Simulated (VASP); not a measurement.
Ba2Ho3Te: single point with PBE

Crystal: Ba2Ho3Te.

```
CELL_PARAMETERS angstrom
5.59350 0.00000 0.00000
-2.79675 4.84411 0.00000
0.00000 0.00000 8.45714
ATOMIC_POSITIONS crystal
Ba 0.66667 0.33333 0.84849
Ba 0.33333 0.66667 0.15151
Ho 0.66667 0.33333 0.41533
Ho 0.33333 0.66667 0.58467
Ho 0.00000 0.00000 0.50000
Te 0.00000 0.00000 0.00000
```

```yaml
Program: VASP 6.6.1
Task: single point
Functional: PBE
Potentials_or_basis: VASP PAW PBE potentials, release 64 (Ba_sv, Ho_3, Te), 4f in core
Cutoff: 500 eV
k_mesh: 6 × 6 × 4
Occupations: gaussian, width 0.1 eV
Spin: no spin polarisation
Dipole_correction: no
Further_INCAR_settings: ALGO = Normal; EDIFF = 1e-06; NBANDS = 36
```

```
Pressure               : 1.4 GPa
Largest force          : 0.031 eV/Å
Band gap on the k mesh : zero (an odd number of electrons rules out a gap without spin polarisation)
```

Forces in eV/Å, atoms in the order of the input:
```
Ba   0.000  0.000 -0.015
Ba   0.000  0.000  0.015
Ho   0.000  0.000 -0.031
Ho   0.000  0.000  0.031
Ho   0.000  0.000  0.000
Te   0.000  0.000  0.000
```

Stress tensor (GPa, compression positive):
```
1.48 0.00 0.00
0.00 1.48 0.00
0.00 0.00 1.38
```

Levels at points of the mesh, in eV from the Fermi level:
| k point | band 24 | band 25 | band 26 | band 27 | band 28 | band 29 |
| --- | --- | --- | --- | --- | --- | --- |
| (0.00, 0.00, 0.00) | -0.75 | -0.16 | 0.08 | 0.08 | 0.14 | 0.80 |
| (0.50, 0.00, 0.00) | -1.42 | -0.45 | -0.20 | 0.13 | 0.51 | 0.64 |
| (0.00, 0.00, 0.50) | -0.54 | -0.54 | -0.08 | -0.08 | 0.57 | 0.82 |
| (0.50, 0.00, 0.50) | -1.06 | -0.16 | -0.04 | -0.03 | 0.12 | 0.68 |

Wall time 3.2 min on 1 thread of Intel(R) Xeon(R) Platinum 8488C (Sapphire Rapids) (shared host), peak memory 0.42 GiB.

Caveat: spin-orbit coupling is left out, which moves the levels of the heavy elements; the 4f electrons are frozen in the core, so they carry no moment and show no levels. Spin polarisation is off, so any magnetic state and its effect on volume and gap are missing.
